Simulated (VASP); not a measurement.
# Si2Mo (Immm) in VASP: further runs

Si2Mo is run at these levels: PBEsol; tasks: single point.

Everything below comes from runs of VASP 6.6.1. Logs are shortened: lines on timing, memory, paths and dates and some standing lists are left out, and cuts for length are marked.

### Step 1. The cell of the first run

It takes space group Immm (No. 71, orthorhombic). The conventional cell has a = 3.070 Å, b = 3.310 Å, c = 7.821 Å, α = 90.00°, β = 90.00°, γ = 90.00°. Within 3.4 Å of Si (site symmetry mm2) lie 9 Si at 2.58 to 3.31 Å and 5 Mo at 2.60 to 2.62 Å. Mo (site symmetry mmm) has 10 Si at 2.60 to 2.62 Å and 4 Mo at 3.07 to 3.31 Å within 3.4 Å.

### Step 2. Single point, PBEsol (strain +0.0375 x Voigt [1, -1, 0, 0, 0, 0])

INCAR reads:

```
SYSTEM = Si2Mo
PREC = Accurate
ENCUT = 520
EDIFF = 1E-6
ISMEAR = 0
SIGMA = 0.15
LREAL = .False.
LASPH = .True.
NELM = 100
ALGO = Normal
ISIF = 2
LWAVE = .False.
LCHARG = .True.
GGA = PS
LELF = .True.
LVHAR = .True.
NBANDS = 18
```

KPOINTS reads:

```
regular mesh
0
Gamma
  20 20 20
  0 0 0
```

POSCAR reads:

```
Si2Mo
1.0
   -1.6548489007      1.5352212693      3.9106920018
    1.6548489007     -1.5352212693      3.9106920018
    1.6548489007      1.5352212693     -3.9106920018
Si Mo
2 1
Direct
    0.3350596647      0.3350596647      0.0000000000
    0.6649403353      0.6649403353      0.0000000000
    0.0000000000      0.0000000000      0.0000000000
```

Potentials or basis: VASP PAW PBE potentials, release 64 (Si, Mo_sv).

Run with:

```sh
cat potpaw_PBE.64/Si/POTCAR potpaw_PBE.64/Mo_sv/POTCAR > POTCAR
mpirun -np 1 vasp_std > vasp.out
```

OUTCAR:

```text
SYSTEM = Si2Mo
   PREC = Accurate
   ENCUT = 520
   EDIFF = 1E-6
   ISMEAR = 0
   LREAL = .False.
   LASPH = .True.
   NELM = 100
   ISIF = 2
   GGA = PS

 ion  position               nearest neighbor table
   1  0.335  0.335  0.000-   2 2.58   3 2.60   3 2.60   3 2.60   3 2.60   2 2.62   2 2.62   2 2.62
                             2 2.62   3 2.62
   2  0.665  0.665  0.000-   1 2.58   3 2.60   3 2.60   3 2.60   3 2.60   1 2.62   1 2.62   1 2.62
                             1 2.62   3 2.62
   3  0.000  0.000  0.000-   2 2.60   2 2.60   2 2.60   1 2.60   2 2.60   1 2.60   1 2.60   1 2.60
                             1 2.62   2 2.62

  LATTYP: Found a body centered orthorhombic cell.
 ALAT       =     3.0704425386
 B/A-ratio  =     1.0779220779
 C/A-ratio  =     2.5473148920

  Lattice vectors:

 A1 = (  -1.6548489007,  -1.5352212693,   3.9106920018)
 A2 = (   1.6548489007,   1.5352212693,   3.9106920018)
 A3 = (  -1.6548489007,   1.5352212693,  -3.9106920018)

Analysis of symmetry for initial positions (statically):
=====================================================================
 Subroutine PRICEL returns:
 Original cell was already a primitive cell.

 Routine SETGRP: Setting up the symmetry group for a
 body centered orthorhombic supercell.

 Subroutine GETGRP returns: Found  8 space group operations
 (whereof  8 operations were pure point group operations)
 out of a pool of  8 trial point group operations.

The static configuration has the point symmetry D_2h.

Analysis of symmetry for dynamics (positions and initial velocities):
=====================================================================
 Subroutine PRICEL returns:
 Original cell was already a primitive cell.

 Routine SETGRP: Setting up the symmetry group for a
 body centered orthorhombic supercell.

 Subroutine GETGRP returns: Found  8 space group operations
 (whereof  8 operations were pure point group operations)
 out of a pool of  8 trial point group operations.

The dynamic configuration has the point symmetry D_2h.

 Subroutine INISYM returns: Found  8 space group operations
 (whereof  8 operations are pure point group operations),
 and found     1 'primitive' translations

----------------------------------------------------------------------------------------

                                     Primitive cell

  volume of cell :      39.7414

[... 89 lines left out ...]
   NELM   =    100;   NELMIN=  2; NELMDL= -5     # of ELM steps
   EDIFF  = 0.1E-05   stopping-criterion for ELM
   LREAL  =      F    real-space projection
   EDIFFG = 0.1E-04   stopping-criterion for IOM
   NSW    =      0    number of steps for IOM
   IBRION =     -1    ionic relax: 0-MD 1-quasi-New 2-CG
   NFREE  =      0    steps in history (QN), initial steepest desc. (CG)
   ISIF   =      2    stress and relaxation
   ISYM   =      2    0-nonsym 1-usesym 2-fastsym
   POTIM  = 0.5000    time-step for ionic-motion
   TEBEG  =    0.0;   TEEND  =   0.0 temperature during run
   PSTRESS=    0.0 pullay stress
   NELECT =      22.0000    total number of electrons
   NUPDOWN=      -1.0000    fix difference up-down
   EMIN   =  10.00;   EMAX   =-10.00  energy-range for DOS
   EFERMI =   0.00;   METHOD = LEGACY
   ISMEAR =     0;   SIGMA  =   0.15  broadening in eV -4-tet -1-fermi 0-gaus
   EFERMI_NEDOS =   21; number of points for ismear=-14 and -15
   IALGO  =     38    algorithm
   IMIX   =      4    mixing-type and parameters
     AMIX     =   0.40;   BMIX     =  1.00
     AMIX_MAG =   1.60;   BMIX_MAG =  1.00
  volume/ion in A,a.u.               =      13.25        89.40
  Fermi-wavevector in a.u.,A,eV,Ry     =   1.344213  2.540194 24.584483  1.806909
  Thomas-Fermi vector in A             =   2.472225
   LORBIT       =      0    0 simple, 1 ext, 2 COOP (PROOUT), +10 PAW based schemes
   GGA     = PS    functional components
   LHFCALC =     F    Hartree Fock is set to
   AEXX    =    0.0000 exact exchange contribution
   IVDW    =     0    specifies the selected vdW correction
   LEPSILON=     F    determine dielectric tensor
   LRPA    =     F    only Hartree local field effects (RPA)
 non-spin polarized calculation
 Gauss-broadening in eV      SIGMA  =   0.15
  energy-cutoff  :      520.00
  volume of cell :       39.74
 maximum number of plane-waves:      1092
 NGX is ok and might be reduce to    36

 number of electron      22.0000000 magnetization

 Free energy of the ion-electron system (eV)
  ---------------------------------------------------
  ext. energy  EPLUGINS =         0.00000000
  ---------------------------------------------------
  free energy    TOTEN  =       -24.97888565 eV

  energy without entropy =      -24.97463647  energy(sigma->0) =      -24.97676106

 E-fermi :  12.4194     XC(G=0): -12.5695

 val. band max:       12.4087342186   @ k =  -0.3000   0.3500   0.3000
 cond. band min:      12.4196435100   @ k =  -0.3500  -0.4500   0.3000
 fundamental gap:      0.0109092914
 Fermi energy:        12.4193884542

 k-point     1 :       0.0000    0.0000    0.0000
  band No.  band energies     occupation
      1     -48.2299      2.00000
      2     -22.4444      2.00000
      3     -22.4198      2.00000
      4     -22.2162      2.00000
      5      -1.1581      2.00000
      6       5.8751      2.00000
[... 481 lines left out ...]
      5       1.6416      2.00000
      6       4.4911      2.00000
[... 10 lines left out ...]
     17      19.0753      0.00000
     18      20.6980      0.00000

 [... further k-points ...]

------------------------ aborting loop because EDIFF is reached ----------------------------------------

  FORCE on cell =-STRESS in cart. coord.  units (eV):
  Direction    XX          YY          ZZ          XY          YZ          ZX
  --------------------------------------------------------------------------------------
  -------------------------------------------------------------------------------------
  Total       -2.4174275      2.9471579      0.1544611      0.0000000      0.0000000      0.0000000
  in kB      -97.4588113    118.8149410      6.2271129      0.0000000      0.0000000      0.0000000
  external PRESSURE =       9.1944142 kB  Pullay stress =       0.0000000 kB

 VOLUME and BASIS-vectors are now :
 -----------------------------------------------------------------------------
  energy-cutoff  :      520.00
  volume of cell :       39.74
      direct lattice vectors                 reciprocal lattice vectors
    -1.654848901  1.535221269  3.910692002     0.000000000  0.325685952  0.127854610
     1.654848901 -1.535221269  3.910692002     0.302142389  0.000000000  0.127854610
     1.654848901  1.535221269 -3.910692002     0.302142389  0.325685952  0.000000000

 POSITION                                       TOTAL-FORCE (eV/Angst)
 -----------------------------------------------------------------------------------
      0.00000      0.00000      2.62063        -0.000000      0.000000     -0.000375
      0.00000      0.00000      5.20075         0.000000     -0.000000      0.000375
      0.00000      0.00000      0.00000         0.000000     -0.000000     -0.000000
 -----------------------------------------------------------------------------------
    total drift:                               -0.000000      0.000000      0.000000

  FREE ENERGIE OF THE ION-ELECTRON SYSTEM (eV)
  ---------------------------------------------------
  free  energy   TOTEN  =       -24.9788856520 eV

  energy  without entropy=      -24.9746364684  energy(sigma->0) =      -24.97676106
```

It took 25 min on 1 thread of Intel Xeon Platinum 8259CL at 2.50GHz (Skylake/Cascade Lake), shared host; peak memory 0.84 GiB.

Results:

```yaml
Free_energy: -24.9789 eV
Pressure: 0.9 GPa
Band_gap_on_the_k_mesh: zero (bands 11 and 12 overlap by 0.77 eV)
```

Stress tensor (GPa, compression positive):
```
-9.75  0.00  0.00
 0.00 11.88  0.00
 0.00  0.00  0.62
```

Levels at points of the mesh, in eV from the Fermi level:
| k point | band 8 | band 9 | band 10 | band 11 | band 12 | band 13 | band 14 | band 15 |
| --- | --- | --- | --- | --- | --- | --- | --- | --- |
| (0.00, 0.00, 0.00) | -3.38 | -3.21 | -1.96 | 0.39 | 2.32 | 2.83 | 4.01 | 4.08 |
| (0.50, 0.00, 0.00) | -4.43 | -3.17 | -2.60 | -0.89 | 2.47 | 2.81 | 3.97 | 4.18 |
| (0.00, 0.50, 0.00) | -4.74 | -2.76 | -2.08 | -0.18 | 1.58 | 3.81 | 3.99 | 4.24 |
| (0.50, 0.50, 0.00) | -5.20 | -4.52 | -3.16 | -1.26 | 1.99 | 2.99 | 3.15 | 3.30 |
| (0.50, 0.50, 0.50) | -2.30 | -1.36 | -1.08 | -0.16 | 0.42 | 0.53 | 4.65 | 4.74 |

Caveat: the cell differs from its parent crystal (strain +0.0375 x Voigt [1, -1, 0, 0, 0, 0]); the stress differs along the axes, from -10 to 12 GPa; the PAW data sets were made with another functional, which shifts forces and pressure a little.

### Step 3. Single point, PBEsol (strain +0.0150 x Voigt [1, -1, 0, 0, 0, 0])

INCAR reads:

```
ALGO = Normal
EDIFF = 1E-7
ENCUT = 520
GGA = PS
ISIF = 2
ISMEAR = 0
LASPH = True
LCHARG = True
LELF = True
LREAL = False
LVHAR = True
LWAVE = False
NBANDS = 18
NELM = 100
PREC = Accurate
SIGMA = 0.15
```

KPOINTS reads:

```
k-points
0
Gamma
  20 20 20
```

POSCAR reads:

```
Si2Mo
1.0
   -1.6189606113      1.5711095587      3.9106920018
    1.6189606113     -1.5711095587      3.9106920018
    1.6189606113      1.5711095587     -3.9106920018
Si Mo
2 1
Direct
    0.3350596647      0.3350596647      0.0000000000
    0.6649403353      0.6649403353      0.0000000000
    0.0000000000      0.0000000000      0.0000000000
```

Potentials or basis: VASP PAW PBE potentials, release 64 (Si, Mo_sv).

Run with:

```sh
cat potpaw_PBE.64/Si/POTCAR potpaw_PBE.64/Mo_sv/POTCAR > POTCAR
mpirun -np 1 vasp_std > vasp.out
```

It took 29 min on 1 thread of Intel Xeon Platinum 8259CL at 2.50GHz (Skylake/Cascade Lake), shared host; peak memory 0.84 GiB.

Results (log left out):

```
Free energy            : -25.0643 eV
Pressure               : 0.5 GPa
Band gap on the k mesh : zero (bands 11 and 12 overlap by 0.86 eV)
```

Stress tensor (GPa, compression positive):
```
-3.89  0.00  0.00
 0.00  4.88  0.00
 0.00  0.00  0.39
```

Levels at points of the mesh, in eV from the Fermi level:
| k point | band 8 | band 9 | band 10 | band 11 | band 12 | band 13 | band 14 | band 15 |
| --- | --- | --- | --- | --- | --- | --- | --- | --- |
| (0.00, 0.00, 0.00) | -3.14 | -2.92 | -2.35 | 0.39 | 2.85 | 3.28 | 3.53 | 3.85 |
| (0.50, 0.00, 0.00) | -4.46 | -2.82 | -2.59 | -0.65 | 2.53 | 2.88 | 4.16 | 4.19 |
| (0.00, 0.50, 0.00) | -4.58 | -2.66 | -2.38 | -0.37 | 2.03 | 3.41 | 4.11 | 4.26 |
| (0.50, 0.50, 0.00) | -5.17 | -4.48 | -3.11 | -1.21 | 2.27 | 2.84 | 3.19 | 3.37 |
| (0.50, 0.50, 0.50) | -2.24 | -0.81 | -0.77 | -0.40 | -0.10 | 0.53 | 4.76 | 5.15 |

Caveat: the cell differs from its parent crystal (strain +0.0150 x Voigt [1, -1, 0, 0, 0, 0]); the stress differs along the axes, from -4 to 5 GPa; the PAW data sets were made with another functional, which shifts forces and pressure a little.
